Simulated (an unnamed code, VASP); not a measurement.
# SiC: VASP beside the unnamed code

INCAR

```
PREC = Accurate
ENCUT = 520
EDIFF = 1E-6
ISMEAR = 0
SIGMA = 0.05
LREAL = False
LASPH = True
NELM = 80
ALGO = Normal
ISIF = 2
LWAVE = False
LCHARG = False
GGA = CA
NBANDS = 16
```

KPOINTS

```
Automatic mesh
0
Gamma
  12 12 6
```

The input POSCAR:

```
SiC
1.0
    3.0759982064      0.0000000000      0.0000000000
   -1.5379991032      2.6638925888      0.0000000000
    0.0000000000      0.0000000000      5.0480000000
Si C
2 2
Direct
    0.3474104775      0.6948209550      0.0000000000
    0.6525895225      0.3051790450      0.5000000000
    0.3205613458      0.6411226917      0.3850000000
    0.6794386542      0.3588773083      0.8850000000
```

Input for the unnamed code:

```yaml
crystal:
  lattice:
    - [3.0759982064, 0.0, 0.0]
    - [-1.5379991032, 2.6638925888, 0.0]
    - [0.0, 0.0, 5.048]
  atoms:
    - { symbol: Si, position: [0.3474104775, 0.694820955, 0.0] }
    - { symbol: Si, position: [0.6525895225, 0.305179045, 0.5] }
    - { symbol: C, position: [0.3205613458, 0.6411226917, 0.385] }
    - { symbol: C, position: [0.6794386542, 0.3588773083, 0.885] }
basis:
  ecutwfc: 420
kpoints:
  mp_grid: { grid: [12, 12, 6] }
hamiltonian:
  xc: lda
scf:
  occupations: { method: gaussian, width: 0.05 }
output:
  forces: true
  stress: true
  eigenvalues: true
  write_density: true
  write_potential: true
  elf: true
  volumetric_format: npy
```

Change from the starting cell: mode 4 (262.2 1/cm) frozen in, largest displacement -0.075 Å.

Alike in both runs: task single point; functional LDA; k mesh 12 × 12 × 6; occupations gaussian, width 0.05 eV; no spin polarisation.

|  | VASP | unnamed code |
| --- | --- | --- |
| version | VASP 6.6.1 | unnamed code |
| potentials or method | VASP PAW LDA potentials, release 64 (Si, C) | scalar-relativistic, plane waves, PAW |
| plane-wave cutoff (eV) | 520 | 420 |
| valence electrons in the cell | 16 | 16 |

|  | VASP | unnamed code | unnamed code less VASP |
| --- | --- | --- | --- |
| gap on the k mesh at the Fermi level (eV) | 2.13 | 2.14 | +0.014 |
| least direct gap on the mesh (eV) | 4.02 | 4.03 | +0.010 |
| pressure (GPa) | -3.7 | -4.1 | -0.38 |
| traceless stress, the component that is largest in VASP (GPa) | -2.67 | -2.65 | +0.023 |
| rms of the force components (eV/Å) | 0.490 | 0.489 | -0.0009 |

LDA's correlation is that of Perdew and Zunger in VASP and of Perdew and Wang (1992) in the unnamed code. Atom by atom the forces differ by 0.001 eV/Å (rms over components).

Time and hardware:

|  | VASP | unnamed code |
| --- | --- | --- |
| wall time | not given | 8.8 s |
| run on | 1 core | 2 threads |
| processor | Intel Xeon 6975P-C (Granite Rapids) | Intel Xeon Platinum 8259CL (Skylake/Cascade Lake) |
| launch command | `mpirun -np 1 vasp_std > vasp.out` | `dft run input.yaml --threads 2 --pin off --max-ram 5120MiB --backend cpu --events-out ev --progress --plain --runs-dir out` |

Each time is that of a single run on a host shared with other jobs, which can slow it. A run may also have computed things that aren't shown. The unnamed code was a development build.
